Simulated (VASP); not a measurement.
# Si4S (P6/mmm) in VASP: a series of runs, part 2 of 2

VASP 6.6.1. The steps go on from the part before.

### 3 Relaxation of cell and atoms, PBE

This run uses another cell than the first one, of 17.61 Å³/atom.

Input file INCAR:

```
SYSTEM = Si4S
PREC     = Accurate       ! precision mode
ENCUT    = 500            ! plane-wave cutoff, eV
EDIFF    = 1E-7           ! SCF threshold, eV
ISMEAR   = 0              ! smearing method
SIGMA    = 0.2            ! smearing width, eV
LREAL    = .FALSE.        ! projectors in reciprocal space
LASPH    = .TRUE.         ! aspherical terms in the spheres
NELM     = 120            ! most SCF steps
ALGO     = Normal         ! electronic algorithm
ISIF     = 3              ! what is computed and relaxed
LWAVE    = .FALSE.        ! write WAVECAR
LCHARG   = .FALSE.        ! write CHGCAR
GGA      = PE             ! functional
IBRION   = 2              ! ionic algorithm
NSW      = 36             ! ionic steps
EDIFFG   = -0.08          ! ionic threshold
GGA_COMPAT= .FALSE.      
NELMIN   = 4
```

Input file KPOINTS:

```
regular mesh
0
G
  5 5 2
  0 0 0
```

Input file POSCAR:

```
Si4S
1.0
    3.6211541100      0.0000000000      0.0000000000
   -1.8105770600      3.1360114500      0.0000000000
    0.0000000000      0.0000000000      7.7523453400
Si S
4 1
Direct
    0.0000000000      0.0000000000      0.5000000000
    0.5000000000      0.0000000000      0.5000000000
    0.0000000000      0.5000000000      0.5000000000
    0.5000000000      0.5000000000      0.5000000000
    0.0000000000      0.0000000000      0.0000000000
```

Potentials or basis: VASP PAW PBE potentials, release 64 (Si, S).

Started as:

```
$ cat potpaw_PBE.64/Si/POTCAR potpaw_PBE.64/S/POTCAR > POTCAR
$ mpirun -np 1 vasp_std > vasp.out
```

OUTCAR:

```text
SYSTEM = Si4S
   PREC = Accurate
   ENCUT = 500
   EDIFF = 1E-7
   ISMEAR = 0
   LREAL = .FALSE.
   LASPH = .TRUE.
   NELM = 120
   ISIF = 3
   GGA = PE
   IBRION = 2
   NSW = 36
   EDIFFG = -0.08
   NELMIN = 4

 ion  position               nearest neighbor table
   1  0.000  0.000  0.500-   4 1.81   4 1.81   2 1.81   2 1.81   3 1.81   3 1.81   3 3.14   3 3.14
                             2 3.14   2 3.14   4 3.14   4 3.14
   2  0.500  0.000  0.500-   3 1.81   3 1.81   1 1.81   1 1.81   4 1.81   4 1.81   4 3.14   4 3.14
                             1 3.14   1 3.14   3 3.14   3 3.14
   3  0.000  0.500  0.500-   2 1.81   2 1.81   4 1.81   4 1.81   1 1.81   1 1.81   1 3.14   1 3.14
                             4 3.14   4 3.14   2 3.14   2 3.14
   4  0.500  0.500  0.500-   1 1.81   1 1.81   3 1.81   3 1.81   2 1.81   2 1.81   2 3.14   2 3.14
                             3 3.14   3 3.14   1 3.14   1 3.14
   5  0.000  0.000  0.000-

  LATTYP: Found a hexagonal cell.
 ALAT       =     3.6211541100
 C/A-ratio  =     2.1408493272

  Lattice vectors:

 A1 = (   3.6211541100,   0.0000000000,   0.0000000000)
 A2 = (  -1.8105770600,   3.1360114500,   0.0000000000)
 A3 = (   0.0000000000,   0.0000000000,   7.7523453400)

Analysis of symmetry for initial positions (statically):
=====================================================================
 Subroutine PRICEL returns:
 Original cell was already a primitive cell.

 Routine SETGRP: Setting up the symmetry group for a
 hexagonal supercell.

 Subroutine GETGRP returns: Found 24 space group operations
 (whereof 24 operations were pure point group operations)
 out of a pool of 24 trial point group operations.

The static configuration has the point symmetry D_6h.

Analysis of symmetry for dynamics (positions and initial velocities):
=====================================================================
 Subroutine PRICEL returns:
 Original cell was already a primitive cell.

 Routine SETGRP: Setting up the symmetry group for a
 hexagonal supercell.

 Subroutine GETGRP returns: Found 24 space group operations
 (whereof 24 operations were pure point group operations)
 out of a pool of 24 trial point group operations.

The dynamic configuration has the point symmetry D_6h.

 Subroutine INISYM returns: Found 24 space group operations
 (whereof 24 operations are pure point group operations),
 and found     1 'primitive' translations

----------------------------------------------------------------------------------------

                                     Primitive cell

  volume of cell :      88.0355

  direct lattice vectors                    reciprocal lattice vectors
     3.621154110  0.000000000  0.000000000     0.276155052  0.159438194  0.000000000
    -1.810577060  3.136011450  0.000000000     0.000000000  0.318876387  0.000000000
     0.000000000  0.000000000  7.752345340     0.000000000  0.000000000  0.128993222

  length of vectors
     3.621154110  3.621154112  7.752345340     0.318876387  0.318876387  0.128993222

  position of ions in fractional coordinates (direct lattice)
     0.000000000  0.000000000  0.500000000
     0.500000000  0.000000000  0.500000000
     0.000000000  0.500000000  0.500000000
     0.500000000  0.500000000  0.500000000
     0.000000000  0.000000000  0.000000000

  ion indices of the primitive-cell ions
   primitive index   ion index
                 1           1
                 2           2
                 3           3
[... 34 lines left out ...]
  0.200000  0.200000  0.000000      6.000000
  0.400000  0.200000  0.000000      6.000000
  0.000000  0.000000  0.500000      1.000000
  0.200000 -0.000000  0.500000      6.000000
  0.400000 -0.000000  0.500000      6.000000
  0.200000  0.200000  0.500000      6.000000
  0.400000  0.200000  0.500000      6.000000
   k-points           NKPTS =     10   k-points in BZ     NKDIM =     10   number of bands    NBANDS=     15
   number of dos      NEDOS =    301   number of ions     NIONS =      5
   total plane-waves  NPLWV =  47040
   dimension x,y,z NGX =    28 NGY =   28 NGZ =   60
   dimension x,y,z NGXF=    56 NGYF=   56 NGZF=  120
   ions per type =               4   1
   NGX,Y,Z   is equivalent  to a cutoff of  12.85, 12.85, 12.87 a.u.
   NGXF,Y,Z  is equivalent  to a cutoff of  25.71, 25.71, 25.73 a.u.
 SYSTEM =  Si4S
   PREC   = accura    normal or accurate (medium, high low for compatibility)
   ISTART =      0    job   : 0-new  1-cont  2-samecut
   ICHARG =      2    charge: 1-file 2-atom 10-const
   ISPIN  =      1    spin polarized calculation?
   LNONCOLLINEAR =      F non collinear calculations
   LSORBIT =      F    spin-orbit coupling
   LASPH  =      T    aspherical Exc in radial PAW
   ENCUT  =  500.0 eV  36.75 Ry    6.06 a.u.   6.60  6.60 14.13*2*pi/ulx,y,z
   NELM   =    120;   NELMIN=  4; NELMDL= -5     # of ELM steps
   EDIFF  = 0.1E-06   stopping-criterion for ELM
   LREAL  =      F    real-space projection
   EDIFFG = -.8E-01   stopping-criterion for IOM
   NSW    =     36    number of steps for IOM
   IBRION =      2    ionic relax: 0-MD 1-quasi-New 2-CG
   NFREE  =      1    steps in history (QN), initial steepest desc. (CG)
   ISIF   =      3    stress and relaxation
   ISYM   =      2    0-nonsym 1-usesym 2-fastsym
   POTIM  = 0.5000    time-step for ionic-motion
   TEBEG  =    0.0;   TEEND  =   0.0 temperature during run
   PSTRESS=    0.0 pullay stress
   NELECT =      22.0000    total number of electrons
   NUPDOWN=      -1.0000    fix difference up-down
   EMIN   =  10.00;   EMAX   =-10.00  energy-range for DOS
   EFERMI =   0.00;   METHOD = LEGACY
   ISMEAR =     0;   SIGMA  =   0.20  broadening in eV -4-tet -1-fermi 0-gaus
   EFERMI_NEDOS =   21; number of points for ismear=-14 and -15
   IALGO  =     38    algorithm
   IMIX   =      4    mixing-type and parameters
     AMIX     =   0.40;   BMIX     =  1.00
     AMIX_MAG =   1.60;   BMIX_MAG =  1.00
  volume/ion in A,a.u.               =      17.61       118.82
  Fermi-wavevector in a.u.,A,eV,Ry     =   1.031169  1.948627 14.467201  1.063309
  Thomas-Fermi vector in A             =   2.165304
   LORBIT       =      0    0 simple, 1 ext, 2 COOP (PROOUT), +10 PAW based schemes
   GGA     = PE    functional components
   LHFCALC =     F    Hartree Fock is set to
   AEXX    =    0.0000 exact exchange contribution
   IVDW    =     0    specifies the selected vdW correction
   LEPSILON=     F    determine dielectric tensor
   LRPA    =     F    only Hartree local field effects (RPA)
 conjugate gradient relaxation of ions
 non-spin polarized calculation
 Gauss-broadening in eV      SIGMA  =   0.20
  energy-cutoff  :      500.00
  volume of cell :       88.04
 maximum number of plane-waves:      2273
 NGX is ok and might be reduce to    28

--------------------------------------- Ionic step        1  -------------------------------------------

 number of electron      22.0000000 magnetization

 Free energy of the ion-electron system (eV)
  ---------------------------------------------------
  ext. energy  EPLUGINS =         0.00000000
  ---------------------------------------------------
  free energy    TOTEN  =         9.96680305 eV

  energy without entropy =       10.10290800  energy(sigma->0) =       10.03485553

------------------------ aborting loop because EDIFF is reached ----------------------------------------

  FORCE on cell =-STRESS in cart. coord.  units (eV):
  Direction    XX          YY          ZZ          XY          YZ          ZX
  --------------------------------------------------------------------------------------
  -------------------------------------------------------------------------------------
  Total      128.9693520    128.9693520     -2.4970455     -0.0000002      0.0000000      0.0000000
  in kB     2347.1418756   2347.1418752    -45.4442856     -0.0000037      0.0000000      0.0000000
  external PRESSURE =    1549.6131551 kB  Pullay stress =       0.0000000 kB
[... 463 lines left out ...]
      2      -8.3561      2.00000
      3      -8.3512      2.00000
      4      -6.8530      2.00000
      5      -2.4982      2.00000
      6       0.0578      2.00000
      7       0.0622      2.00000
      8       0.5607      2.00000
      9       0.8204      2.00000
     10       1.3373      1.99997
     11       1.6624      1.93730
     12       2.1630      0.09325
     13       2.6327      0.00000
     14       4.3470      0.00000
     15       5.0761      0.00000

[... ionic steps 4 to 12 ...]

--------------------------------------- Ionic step       13  -------------------------------------------

 number of electron      22.0000006 magnetization

------------------------ aborting loop because EDIFF is reached ----------------------------------------
[... 73 lines left out ...]
--------------------------------------- Ionic step       15  -------------------------------------------

 number of electron      22.0000006 magnetization

 Free energy of the ion-electron system (eV)
  ---------------------------------------------------
  ext. energy  EPLUGINS =         0.00000000
  ---------------------------------------------------
  free energy    TOTEN  =       -22.07572203 eV

  energy without entropy =      -22.02400049  energy(sigma->0) =      -22.04986126

 E-fermi :   5.4416     XC(G=0):  -9.3263

 val. band max:        5.3421984079   @ k =   0.4000   0.2000   0.5000
 cond. band min:       5.4589056033   @ k =   0.2000   0.2000   0.0000
 fundamental gap:      0.1167071955
 Fermi energy:         5.4415857686
[... 210 lines left out ...]
  FREE ENERGIE OF THE ION-ELECTRON SYSTEM (eV)
  ---------------------------------------------------
  free  energy   TOTEN  =       -22.0757220280 eV

  energy  without entropy=      -22.0240004873  energy(sigma->0) =      -22.04986126

 reached required accuracy - stopping structural energy minimisation
```

Wall time 4 min (1 thread of Intel Xeon 8481C, shared host); peak memory 0.2 GiB.

Results:

| Quantity | Value |
| --- | --- |
| Free energy | -22.0757 eV |
| Relaxed volume | 20.41 Å³/atom |
| Relaxed cell | a = 5.029 Å, b = 5.029 Å, c = 4.660 Å, α = 90.00°, β = 90.00°, γ = 120.00° |
| Space group after relaxing (to 0.1 Å) | P6/mmm (No. 191) |
| Energy gained by relaxing | 6408.5 meV/atom |
| Ionic steps | 15 |
| Pressure after relaxing | -0.2 GPa |
| Band gap on the k mesh | zero (bands 11 and 12 overlap by 1.13 eV) |

Step by step:
```csv
step,energy change (eV),largest force (eV/Å),pressure (GPa),volume (Å³)
1,0.0000,0.0000,154.96,88.04
2,-17.0322,0.0000,-5.11,432.77
3,-19.4306,0.0000,-5.57,377.75
4,-21.4645,0.0000,-5.95,334.33
5,-28.6030,0.0000,-4.95,191.97
6,-27.6189,0.0000,11.59,135.13
7,-29.0470,0.0000,-3.14,175.07
8,-29.1100,0.0000,-0.99,164.78
9,-29.1156,0.0000,-1.60,167.19
10,-29.3176,0.0000,-1.94,160.79
11,-30.2104,0.0000,-3.18,141.51
12,-32.0409,0.0000,-0.44,102.74
13,-32.0336,0.0000,0.65,100.34
14,-32.0385,0.0000,-0.70,103.27
15,-32.0425,0.0000,-0.18,102.04
```

Final structure:
```
Si S
1.0
     5.02852    0.00000    0.00000
    -2.51426    4.35482    0.00000
     0.00000    0.00000    4.65977
Si S
4 1
Direct
  0.00000 0.00000 0.50000
  0.50000 0.00000 0.50000
  0.00000 0.50000 0.50000
  0.50000 0.50000 0.50000
  0.00000 0.00000 0.00000
```

Caveat: the k points lie up to 0.67 Å⁻¹ apart in the final cell, too coarse for converged energies and pressures of a metal; the volume moved by over 15 % at a fixed basis, so the end points are rough.

The gap in the log of VASP goes by the Fermi energy; the results here count the filled bands.